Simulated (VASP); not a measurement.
# NaF (Pm-3m) in VASP: elastic constants with PBEsol

Aim: the elastic constants of NaF with PBEsol.

Everything below comes from runs of VASP 6.6.1. Logs are shortened: lines on timing, memory, paths and dates and some standing lists are left out, and cuts for length are marked.

### 1 The cell of the first run

Symmetry: Pm-3m, No. 221, cubic system. The conventional cell has a = 2.763 Å, b = 2.763 Å, c = 2.763 Å, α = 90.00°, β = 90.00°, γ = 90.00°. Na (site symmetry m-3m) has 8 F at 2.39 Å and 6 Na at 2.76 Å within 3.2 Å. F (site symmetry m-3m) has 8 Na at 2.39 Å and 6 F at 2.76 Å within 3.2 Å.

### 2 Elastic constants, PBEsol

INCAR reads:

```
  ALGO = Normal
  EDIFF = 1E-8
  ENCUT = 600
  GGA = PS
  IBRION = 6
  ISIF = 3
  ISMEAR = 0
  LASPH = True
  LCHARG = False
  LREAL = False
  LWAVE = False
  NBANDS = 14
  NELM = 80
  NFREE = 2
  NSW = 1
  POTIM = 0.015
  PREC = Accurate
  SIGMA = 0.01
```

KPOINTS reads:

```
k-points
0
Gamma
  8 8 8
```

POSCAR reads:

```
NaF
1.0
    2.7631000000      0.0000000000      0.0000000000
    0.0000000000      2.7631000000      0.0000000000
    0.0000000000      0.0000000000      2.7631000000
Na F
1 1
Direct
    0.0000000000      0.0000000000      0.0000000000
    0.5000000000      0.5000000000      0.5000000000
```

Potentials or basis: VASP PAW PBE potentials, release 64 (Na_pv, F).

Started as:

```console
cat potpaw_PBE.64/Na_pv/POTCAR potpaw_PBE.64/F/POTCAR > POTCAR
mpirun -np 1 vasp_std > vasp.out
```

OUTCAR:

```text
EDIFF = 1E-8
   ENCUT = 600
   GGA = PS
   IBRION = 6
   ISIF = 3
   ISMEAR = 0
   LASPH = True
   LREAL = False
   NELM = 80
   NFREE = 2
   NSW = 1
   POTIM = 0.015
   PREC = Accurate

 ion  position               nearest neighbor table
   1  0.000  0.000  0.000-
   2  0.500  0.500  0.500-

  LATTYP: Found a simple cubic cell.
 ALAT       =     2.7631000000

  Lattice vectors:

 A1 = (   2.7631000000,   0.0000000000,   0.0000000000)
 A2 = (   0.0000000000,   2.7631000000,   0.0000000000)
 A3 = (   0.0000000000,   0.0000000000,   2.7631000000)

Analysis of symmetry for initial positions (statically):
=====================================================================
 Subroutine PRICEL returns:
 Original cell was already a primitive cell.

 Routine SETGRP: Setting up the symmetry group for a
 simple cubic supercell.

 Subroutine GETGRP returns: Found 48 space group operations
 (whereof 48 operations were pure point group operations)
 out of a pool of 48 trial point group operations.

The static configuration has the point symmetry O_h .

Analysis of symmetry for dynamics (positions and initial velocities):
=====================================================================
 Subroutine PRICEL returns:
 Original cell was already a primitive cell.

 Routine SETGRP: Setting up the symmetry group for a
 simple cubic supercell.

 Subroutine GETGRP returns: Found 48 space group operations
 (whereof 48 operations were pure point group operations)
 out of a pool of 48 trial point group operations.

The dynamic configuration has the point symmetry O_h .

 Subroutine INISYM returns: Found 48 space group operations
 (whereof 48 operations are pure point group operations),
 and found     1 'primitive' translations

----------------------------------------------------------------------------------------

                                     Primitive cell

  volume of cell :      21.0955

  direct lattice vectors                    reciprocal lattice vectors
     2.763100000  0.000000000  0.000000000     0.361912345  0.000000000  0.000000000
     0.000000000  2.763100000  0.000000000     0.000000000  0.361912345  0.000000000
     0.000000000  0.000000000  2.763100000     0.000000000  0.000000000  0.361912345

  length of vectors
     2.763100000  2.763100000  2.763100000     0.361912345  0.361912345  0.361912345

  position of ions in fractional coordinates (direct lattice)
     0.000000000  0.000000000  0.000000000
     0.500000000  0.500000000  0.500000000

  ion indices of the primitive-cell ions
   primitive index   ion index
                 1           1
                 2           2

----------------------------------------------------------------------------------------

 KPOINTS: k-points

Automatic generation of k-mesh.
 Grid dimensions read from file:
 generate k-points for:    8    8    8

 Generating k-lattice:

  Cartesian coordinates                     Fractional coordinates (reciprocal lattice)
     0.045239043  0.000000000  0.000000000     0.125000000  0.000000000  0.000000000
     0.000000000  0.045239043  0.000000000     0.000000000  0.125000000  0.000000000
     0.000000000  0.000000000  0.045239043     0.000000000  0.000000000  0.125000000

  Length of vectors
     0.045239043  0.045239043  0.045239043

  Shift w.r.t. Gamma in fractional coordinates (k-lattice)
     0.000000000  0.000000000  0.000000000

 Subroutine IBZKPT returns following result:
 ===========================================

 Found     35 irreducible k-points:

 Following reciprocal coordinates:
            Coordinates               Weight
  0.000000  0.000000  0.000000      1.000000
  0.125000  0.000000  0.000000      6.000000
  0.250000  0.000000  0.000000      6.000000
  0.375000  0.000000  0.000000      6.000000
  0.500000  0.000000  0.000000      3.000000
  0.125000  0.125000  0.000000     12.000000
[... 16 lines left out ...]
  0.375000  0.375000  0.125000     24.000000
[... 41 lines left out ...]
  volume/ion in A,a.u.               =      10.55        71.18
  Fermi-wavevector in a.u.,A,eV,Ry     =   1.427976  2.698483 27.743850  2.039115
  Thomas-Fermi vector in A             =   2.548088
   LORBIT       =      0    0 simple, 1 ext, 2 COOP (PROOUT), +10 PAW based schemes
   GGA     = PS    functional components
   LHFCALC =     F    Hartree Fock is set to
   AEXX    =    0.0000 exact exchange contribution
   IVDW    =     0    specifies the selected vdW correction
   LEPSILON=     F    determine dielectric tensor
   LRPA    =     F    only Hartree local field effects (RPA)
 finite differences with symmetry
 non-spin polarized calculation
 Gauss-broadening in eV      SIGMA  =   0.01
  energy-cutoff  :      600.00
  volume of cell :       21.10
 maximum number of plane-waves:       739
 NGX is ok and might be reduce to    24
   NGX = 11   NGY = 11   NGZ = 11

--------------------------------------- Ionic step        1  -------------------------------------------

 number of electron      14.0000001 magnetization

 Free energy of the ion-electron system (eV)
  ---------------------------------------------------
  ext. energy  EPLUGINS =         0.00000000
  ---------------------------------------------------
  free energy    TOTEN  =        -8.47035962 eV

  energy without entropy =       -8.47035962  energy(sigma->0) =       -8.47035962

------------------------ aborting loop because EDIFF is reached ----------------------------------------

  FORCE on cell =-STRESS in cart. coord.  units (eV):
  Direction    XX          YY          ZZ          XY          YZ          ZX
  --------------------------------------------------------------------------------------
  -------------------------------------------------------------------------------------
  Total        0.4437571      0.4437571      0.4437571      0.0000000      0.0000000      0.0000000
  in kB       33.7028053     33.7028053     33.7028053      0.0000000      0.0000000      0.0000000
  external PRESSURE =      33.7028053 kB  Pullay stress =       0.0000000 kB
[... 89 lines left out ...]
  FREE ENERGIE OF THE ION-ELECTRON SYSTEM (eV)
  ---------------------------------------------------
  free  energy   TOTEN  =        -8.4609224956 eV

  energy  without entropy=       -8.4609224956  energy(sigma->0) =       -8.46092250

[... ionic steps 4 to 14 ...]

--------------------------------------- Ionic step       15  -------------------------------------------

 number of electron      14.0000002 magnetization

------------------------ aborting loop because EDIFF is reached ----------------------------------------
[... 67 lines left out ...]
--------------------------------------- Ionic step       17  -------------------------------------------

 number of electron      14.0000003 magnetization

 Free energy of the ion-electron system (eV)
  ---------------------------------------------------
  ext. energy  EPLUGINS =         0.00000000
  ---------------------------------------------------
  free energy    TOTEN  =        -8.47016937 eV

  energy without entropy =       -8.47016937  energy(sigma->0) =       -8.47016937

 E-fermi :  -0.4759     XC(G=0): -10.2952

 val. band max:       -0.5240716149   @ k =   0.0000   0.5000   0.5000
 cond. band min:       5.6683432605   @ k =   0.0000   0.0000   0.0000
 fundamental gap:      6.1924148754
 Fermi energy:        -0.4759418649

 k-point     1 :       0.0000    0.0000    0.0000
  band No.  band energies     occupation
      1     -20.4114      2.00000
      2     -20.2994      2.00000
      3     -20.2994      2.00000
      4     -20.2974      2.00000
      5      -0.8814      2.00000
      6      -0.8814      2.00000
      7      -0.8814      2.00000
      8       5.6683      0.00000
      9      15.2010      0.00000
     10      15.2024      0.00000
     11      23.8910      0.00000
     12      23.8919      0.00000
     13      23.8919      0.00000
     14      31.2441      0.00000
[... 377 lines left out ...]
      1     -20.6830      2.00000
      2     -20.5212      2.00000
      3     -20.2820      2.00000
      4     -19.6855      2.00000
      5      -2.6077      2.00000
      6      -2.2619      2.00000
      7      -0.8494      2.00000
      8      11.8444      0.00000
      9      13.6499      0.00000
     10      15.1945      0.00000
     11      17.1750      0.00000
     12      22.1108      0.00000
     13      22.2598      0.00000
     14      29.3414      0.00000

 [... further k-points ...]

------------------------ aborting loop because EDIFF is reached ----------------------------------------

  FORCE on cell =-STRESS in cart. coord.  units (eV):
  Direction    XX          YY          ZZ          XY          YZ          ZX
  --------------------------------------------------------------------------------------
  -------------------------------------------------------------------------------------
  Total        0.4444091      0.4451458      0.4451458      0.0000000      0.0000000     -0.0000000
  in kB       33.7523252     33.8082787     33.8082787      0.0000000      0.0000000     -0.0000000
  external PRESSURE =      33.7896276 kB  Pullay stress =       0.0000000 kB
[... 17 lines left out ...]
  FREE ENERGIE OF THE ION-ELECTRON SYSTEM (eV)
  ---------------------------------------------------
  free  energy   TOTEN  =        -8.4701693663 eV

  energy  without entropy=       -8.4701693663  energy(sigma->0) =       -8.47016937

 INTERNAL STRAIN TENSORS FROM STRAINED CELLS
 ============================================

 INTERNAL STRAIN TENSOR FOR ION    1 for displacements in x,y,z  (eV/Angst):
          X           Y           Z          XY          YZ          ZX
  --------------------------------------------------------------------------------
  x     0.00000     0.00000     0.00000     0.00000     0.00000     0.00000
  y     0.00000     0.00000     0.00000     0.00000     0.00000     0.00000
  z     0.00000     0.00000     0.00000     0.00000     0.00000     0.00000

 INTERNAL STRAIN TENSORS FROM DISPLACED ATOMS
 ============================================

 INTERNAL STRAIN TENSOR FOR ION    1 for displacements in x,y,z  (eV/Angst):
          X           Y           Z          XY          YZ          ZX
  --------------------------------------------------------------------------------
  x     0.00000     0.00000     0.00000     0.00000     0.00000     0.00000
  y     0.00000     0.00000     0.00000     0.00000     0.00000     0.00000
  z     0.00000     0.00000     0.00000     0.00000     0.00000     0.00000

 INTERNAL STRAIN TENSOR FOR ION    2 for displacements in x,y,z  (eV/Angst):
          X           Y           Z          XY          YZ          ZX
  --------------------------------------------------------------------------------
  x     0.00000     0.00000     0.00000     0.00000     0.00000     0.00000
  y     0.00000     0.00000     0.00000     0.00000     0.00000     0.00000
  z     0.00000     0.00000     0.00000     0.00000     0.00000     0.00000

 Eigenvectors and eigenvalues of the dynamical matrix
 ----------------------------------------------------

   1 f  =    6.291930 THz    39.533362 2PiTHz  209.876191 cm-1    26.021320 meV
             X         Y         Z           dx          dy          dz
      0.000000  0.000000  0.000000     0.000000    0.000000   -0.671636
      1.381550  1.381550  1.381550     0.000000    0.000000    0.740882
[... 21 lines left out ...]
   6 f/i=    0.008650 THz     0.054347 2PiTHz    0.288519 cm-1     0.035772 meV
             X         Y         Z           dx          dy          dz
      0.000000  0.000000  0.000000    -0.007279    0.511397    0.536027
      1.381550  1.381550  1.381550    -0.006599    0.463600    0.485928

--------------------------------------------------------------------------------------------------------

 ELASTIC MODULI CONTR FROM IONIC RELAXATION (kBar)
 Direction    XX          YY          ZZ          XY          YZ          ZX
 --------------------------------------------------------------------------------
 XX           0.0000      0.0000      0.0000      0.0000      0.0000      0.0000
 YY           0.0000      0.0000      0.0000      0.0000      0.0000      0.0000
 ZZ           0.0000      0.0000      0.0000      0.0000      0.0000      0.0000
 XY           0.0000      0.0000      0.0000      0.0000      0.0000      0.0000
 YZ           0.0000      0.0000      0.0000      0.0000      0.0000      0.0000
 ZX           0.0000      0.0000      0.0000      0.0000      0.0000      0.0000
 --------------------------------------------------------------------------------

 TOTAL ELASTIC MODULI (kBar)
 Direction    XX          YY          ZZ          XY          YZ          ZX
 --------------------------------------------------------------------------------
 XX        1798.0798     76.3656     76.3656      0.0000     -0.0000     -0.0000
 YY          76.3656   1798.0798     76.3656     -0.0000      0.0000      0.0000
 ZZ          76.3656     76.3656   1798.0798     -0.0000     -0.0000     -0.0000
 XY           0.0000     -0.0000     -0.0000     93.8618      0.0000      0.0000
 YZ          -0.0000      0.0000     -0.0000      0.0000     93.8618      0.0000
 ZX          -0.0000      0.0000     -0.0000      0.0000      0.0000     93.8618
 --------------------------------------------------------------------------------
```

Run time: 4.9 min. Hardware: 1 thread of AMD EPYC 7R43 (Zen 3), shared host; peak memory 0.18 GiB.

What came out:

| Item | Value |
| --- | --- |
| Elastic constants C11, C12, C44 | 183, 11, 9 GPa |
| Voigt bulk modulus | 68 GPa |
| Highest phonon frequency at Γ, LO-TO splitting left out | 210 cm⁻¹ |

Phonon frequencies in cm⁻¹ (negative: imaginary):
```
              q point        frequencies
(0.000, 0.000, 0.000)  0 0 0 210 210 210
```

Elastic tensor in Voigt notation (GPa, in the Cartesian axes of the cell as first typed):
```
183  11  11   0   0   0
 11 183  11   0   0   0
 11  11 183   0   0   0
  0   0   0   9   0   0
  0   0   0   0   9   0
  0   0   0   0   0   9
```

Clamped-ion elastic tensor (GPa):
```
183  11  11   0   0   0
 11 183  11   0   0   0
 11  11 183   0   0   0
  0   0   0   9   0   0
  0   0   0   0   9   0
  0   0   0   0   0   9
```

On the elastic constants: the cell is under a pressure of 3.4 GPa, the mean of the first three numbers on OUTCAR's first "in kB" line. With IBRION = 6, VASP's tables follow a convention in which the nine constants of the upper-left block (C11, C12, …, C33) lack the cell's pressure, while stability, moduli and sound speeds follow from the slopes of stress against strain, which include it. So 3.4 GPa was added to those nine, and the others, such as C44, are unchanged. That makes C11 183 GPa in place of 180, and the Voigt bulk modulus 68 GPa in place of 65. The table in the OUTCAR excerpt is as VASP printed it.

Caveat: the cell is under stress, which shifts elastic constants; the PAW data sets were made with another functional, which shifts forces and pressure a little.
